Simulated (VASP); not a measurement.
# SiO2 (R32) in VASP: settings compared, part 2 of 2

VASP 6.6.1.

### 4 Single point, PBE

This run uses another cell than the first one, of 15.92 Å³/atom.

INCAR

```
SYSTEM = SiO2
PREC = Accurate ; ENCUT = 600
EDIFF = 1E-6 ; ISMEAR = -1
SIGMA = 0.05 ; LREAL = .False.
LASPH = .True. ; NELM = 120
ALGO = Normal ; ISIF = 2
LWAVE = .False. ; LCHARG = .False.
GGA = PE ; NBANDS = 34
GGA_COMPAT = .False.
```

KPOINTS

```
Automatic mesh
0
Gamma
  9 9 9
  0 0 0
```

POSCAR

```
SiO2
1.0
    3.9755720963      2.2952976200      2.6165425814
   -3.9755720963      2.2952976200      2.6165425814
    0.0000000000     -4.5905952400      2.6165425814
Si O
3 6
Direct
    0.2843290800      0.5000000000      0.7156709200
    0.5000000000      0.7156709200      0.2843290800
    0.7156709200      0.2843290800      0.5000000000
    0.3335183350      0.6664816650      0.0000000000
    0.6664816650      0.0000000000      0.3335183350
    0.0000000000      0.3335183350      0.6664816650
    0.6905117700      0.5000000000      0.3094882300
    0.5000000000      0.3094882300      0.6905117700
    0.3094882300      0.6905117700      0.5000000000
```

Potentials or basis: VASP PAW PBE potentials, release 64 (Si, O).

On the command line:

```console
cat potpaw_PBE.64/Si/POTCAR potpaw_PBE.64/O/POTCAR > POTCAR
mpirun -np 1 vasp_std > vasp.out
```

OUTCAR:

```text
SYSTEM = SiO2
   PREC = Accurate
   ENCUT = 600
   EDIFF = 1E-6
   ISMEAR = -1
   LREAL = .False.
   LASPH = .True.
   NELM = 120
   ISIF = 2
   GGA = PE

 ion  position               nearest neighbor table
   1  0.284  0.500  0.716-   6 1.61   4 1.61   8 1.62   9 1.62   3 2.97   2 2.97   3 3.08   2 3.08

   2  0.500  0.716  0.284-   5 1.61   4 1.61   7 1.62   9 1.62   3 2.97   1 2.97   3 3.08   1 3.08

   3  0.716  0.284  0.500-   5 1.61   6 1.61   7 1.62   8 1.62   1 2.97   2 2.97   1 3.08   2 3.08

   4  0.334  0.666  0.000-   1 1.61   2 1.61
   5  0.666  0.000  0.334-   3 1.61   2 1.61
   6  0.000  0.334  0.666-   3 1.61   1 1.61
   7  0.691  0.500  0.309-   2 1.62   3 1.62
   8  0.500  0.309  0.691-   1 1.62   3 1.62
   9  0.309  0.691  0.500-   1 1.62   2 1.62

  LATTYP: Found a trigonal (rhomboedric) cell.
 ALAT       =     5.2839246529
 COS(alpha) =    -0.1321814394

  Lattice vectors:

 A1 = (   3.9755720963,   2.2952976200,   2.6165425814)
 A2 = (  -3.9755720963,   2.2952976200,   2.6165425814)
 A3 = (   0.0000000000,  -4.5905952400,   2.6165425814)

[... 195 lines left out ...]
 k-point     1 :       0.0000    0.0000    0.0000
  band No.  band energies     occupation
      1     -20.1742      2.00000
      2     -18.6128      2.00000
      3     -18.6128      2.00000
      4     -18.1880      2.00000
      5     -18.0263      2.00000
      6     -18.0263      2.00000
[... 877 lines left out ...]
     33      10.8882      0.00000
     34      11.0939      0.00000

 [... further k-points ...]

------------------------ aborting loop because EDIFF is reached ----------------------------------------

  FORCE on cell =-STRESS in cart. coord.  units (eV):
  Direction    XX          YY          ZZ          XY          YZ          ZX
  --------------------------------------------------------------------------------------
  -------------------------------------------------------------------------------------
  Total        3.5167000      3.5167000      3.7075418      0.0000000      0.0000000      0.0000000
  in kB       39.3303855     39.3303855     41.4647400      0.0000000      0.0000000      0.0000000
  external PRESSURE =      40.0418370 kB  Pullay stress =       0.0000000 kB

 VOLUME and BASIS-vectors are now :
 -----------------------------------------------------------------------------
  energy-cutoff  :      600.00
  volume of cell :      143.26
      direct lattice vectors                 reciprocal lattice vectors
     3.975572096  2.295297620  2.616542581     0.125768063  0.072612225  0.127394576
    -3.975572096  2.295297620  2.616542581    -0.125768063  0.072612225  0.127394576
     0.000000000 -4.590595240  2.616542581     0.000000000 -0.145224450  0.127394576

 POSITION                                       TOTAL-FORCE (eV/Angst)
 -----------------------------------------------------------------------------------
     -0.85742     -1.48509      3.92481         0.049859      0.086358      0.000000
     -0.85742      1.48509      3.92481         0.049859     -0.086358      0.000000
      1.71483      0.00000      3.92481        -0.099718      0.000000      0.000000
     -1.32372      2.29530      2.61654        -0.297615      0.000000     -0.000000
      2.64965     -0.00127      2.61654         0.148808      0.257742      0.000000
     -1.32593     -2.29402      2.61654         0.148808     -0.257742      0.000000
      0.75739      1.31184      3.92481         0.209135      0.362232      0.000000
      0.75739     -1.31184      3.92481         0.209135     -0.362232      0.000000
     -1.51479      0.00000      3.92481        -0.418269      0.000000     -0.000000
 -----------------------------------------------------------------------------------
    total drift:                                0.000000      0.000000     -0.000000

  FREE ENERGIE OF THE ION-ELECTRON SYSTEM (eV)
  ---------------------------------------------------
  free  energy   TOTEN  =       -70.9369328429 eV

  energy  without entropy=      -70.9369328429  energy(sigma->0) =      -70.93693284
```

It took 8.8 min on 1 thread of Oxide Virtual Turin-like, shared host; peak memory 0.47 GiB.

Results:

- Free energy: -70.9369 eV
- Pressure: 4.0 GPa
- Largest force: 0.418 eV/Å
- Band gap on the k mesh: 5.72 eV (least direct gap 5.73 eV)

Forces in eV/Å, atoms in the order of the input:
```
Si   0.050  0.086  0.000
Si   0.050 -0.086  0.000
Si  -0.100  0.000  0.000
O   -0.298  0.000  0.000
O    0.149  0.258  0.000
O    0.149 -0.258  0.000
O    0.209  0.362  0.000
O    0.209 -0.362  0.000
O   -0.418  0.000  0.000
```

Stress tensor (GPa, compression positive):
```
3.93 0.00 0.00
0.00 3.93 0.00
0.00 0.00 4.15
```

Levels at points of the mesh, in eV from the valence-band top:
```csv
k point,band 22,band 23,band 24,band 25,band 26,band 27
"(0.00, 0.00, 0.00)",-0.35,-0.35,-0.02,5.72,9.32,9.34
```

Caveat: the cell stands under pressure.

### 5 Overview

```csv
task,level,cell,k mesh,gap on the mesh (eV),pressure (GPa),largest force (eV/Å)
single point,PBE+D3(BJ),"a = 5.294 Å, angles 97.4°, 9 atoms, atomic positions A",5 × 5 × 5,5.58,-0.1,0.06
relaxation of cell and atoms,PBE+D3(BJ),"relaxed from a = 5.284 Å, angles 97.6°, 9 atoms, atomic positions B",5 × 5 × 5,5.59,0.0,0.01
single point,PBE,"a = 5.284 Å, angles 97.6°, 9 atoms, atomic positions B",9 × 9 × 9,5.72,4.0,0.42
```

Alike in all rows: potentials or basis VASP PAW PBE potentials, release 64 (Si, O); no spin polarisation; cutoff (eV) 600; smearing fermi-dirac 0.05 eV.

Caveats: the cell stands under pressure (at least some runs).

Absolute energies hang on the potentials; compare differences alone.
